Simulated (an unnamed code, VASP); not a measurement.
## Two plane-wave programs on CsI

```xyz
2
Lattice="4.6090 0.0000 0.0000 0.0000 4.6090 0.0000 0.0000 0.0000 4.6090" Properties=species:S:1:pos:R:3 pbc="T T T"
Cs    0.0000    0.0000    0.0000
I     2.3045    2.3045    2.3045
```

Alike in both runs: task relaxation of the atoms; functional r2SCAN; k mesh 6 × 6 × 6; occupations fermi-dirac, width 0.02 eV; no spin polarisation.

```csv
,VASP,unnamed code
version,VASP 6.6.1,unnamed code
potentials or method,"VASP PAW PBE potentials, release 64 (Cs_sv, I)",PAW plane waves
plane-wave cutoff (eV),500,500
valence electrons in the cell,16,26
```

```tsv
	VASP	unnamed code	unnamed code less VASP
gap on the k mesh at the Fermi level, each at its own relaxed structure (eV)	4.50	4.51	+0.016
```

VASP's potentials were made for PBE, not for r2SCAN. VASP's potentials hold 16 valence electrons a cell and the unnamed code's 26, so a difference there can come from the potentials and not from the codes. The unnamed code's warnings: stress scf threshold loose.

Neither program's run includes spin-orbit coupling. Noted on VASP's run: the relaxation stopped at its first step, so nothing moved.

Time and hardware:

- unnamed code: 8.8 s of wall time on 2 threads of an Arm Neoverse V1, started by `dft run input.yaml --threads 2 --pin off --max-ram 5632MiB --backend cpu --events-out ev --progress --plain --runs-dir out`.

Each run was timed once on a host shared with other jobs, which can slow it. The unnamed code's time covers its whole relaxation. The unnamed code was a development build. These times show the scale of the cost.
